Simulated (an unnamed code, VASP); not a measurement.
## Ti2SiGe2 in VASP and in the unnamed code

File INCAR:

```
SYSTEM = Ti2SiGe2
PREC = Accurate
ENCUT = 600
EDIFF = 1E-6
ISMEAR = 0
SIGMA = 0.1
LREAL = .FALSE.
LASPH = .TRUE.
NELM = 60
ALGO = Normal
ISIF = 3
LWAVE = .FALSE.
LCHARG = .FALSE.
GGA = PE
IBRION = 2
NSW = 90
EDIFFG = -0.04
```

File KPOINTS:

```
Automatic mesh
0
G
  6 6 4
  0 0 0
```

The input POSCAR:

```
Ti2SiGe2
1.0
    3.7539245200      0.0000000000      0.0000000000
   -1.8769622600      3.2509940000      0.0000000000
    0.0000000000      0.0000000000      6.6515903600
Ti Si Ge
2 1 2
Direct
    0.0000000000      0.0000000000      0.7213994900
    0.0000000000      0.0000000000      0.2786005100
    0.0000000000      0.0000000000      0.5000000000
    0.3333333300      0.6666666700      0.5000000000
    0.6666666700      0.3333333300      0.5000000000
```

Input for the unnamed code:

```yaml
crystal:
  lattice:
    - [3.75392452, 0.0, 0.0]
    - [-1.87696226, 3.250994, 0.0]
    - [0.0, 0.0, 6.65159036]
  atoms:
    - { symbol: Ti, position: [0.0, 0.0, 0.72139949] }
    - { symbol: Ti, position: [0.0, 0.0, 0.27860051] }
    - { symbol: Si, position: [0.0, 0.0, 0.5] }
    - { symbol: Ge, position: [0.33333333, 0.66666667, 0.5] }
    - { symbol: Ge, position: [0.66666667, 0.33333333, 0.5] }
basis:
  ecutwfc: 420
kpoints:
  mp_grid: { grid: [6, 6, 4] }
hamiltonian:
  xc: pbe
scf:
  occupations: { method: gaussian, width: 0.1 }
  lower_state_search: "off"
output:
  forces: true
  stress: true
  eigenvalues: true
relax:
  adjacent_minimum: "off"
  f_tol: 0.04
  max_steps: 70
  cell: { stress_tol: 0.4 }
```

Alike in both runs: task relaxation of cell and atoms; functional PBE; k mesh 6 × 6 × 4; occupations gaussian, width 0.1 eV; no spin polarisation.

|  | VASP | unnamed code |
| --- | --- | --- |
| version | VASP 6.6.1 | unnamed code |
| potentials or method | VASP PAW PBE potentials, release 64 (Ti_sv, Si, Ge_d), cutoff 600 eV | scalar-relativistic, plane waves, PAW |
| valence electrons in the cell | 56 | 56 |

The unnamed code gave:

| Property | Result |
| --- | --- |
| gap on the k mesh at the Fermi level, each at its own relaxed structure (eV) | none |
| relaxed volume (Å³/atom) | 24.99 |
| relaxed length of the cell vector where the two differ most in proportion (Å) | 6.879 |

**Question.** Which values does VASP return?

**Answer.** gap on the k mesh at the Fermi level, each at its own relaxed structure (eV): none; relaxed volume (Å³/atom): 25.01; relaxed length of the cell vector where the two differ most in proportion (Å): 6.901.

A gap of «none» marks a metal or a gap that the smearing closes.

Noted on VASP's run: the volume moved by over 15 %.

Cost of the runs:

- unnamed code: 62 s of wall time on 1 thread of an Arm Neoverse V2, started by `dft run input.yaml --threads 1 --pin off --max-ram 2560MiB --backend cpu --events-out ev --progress --plain --runs-dir out`.

Each time is that of a single run on a shared host, so it is rough. The unnamed code's time covers its whole relaxation, of 15 steps. The unnamed code was a development build. These times show the scale of the cost.
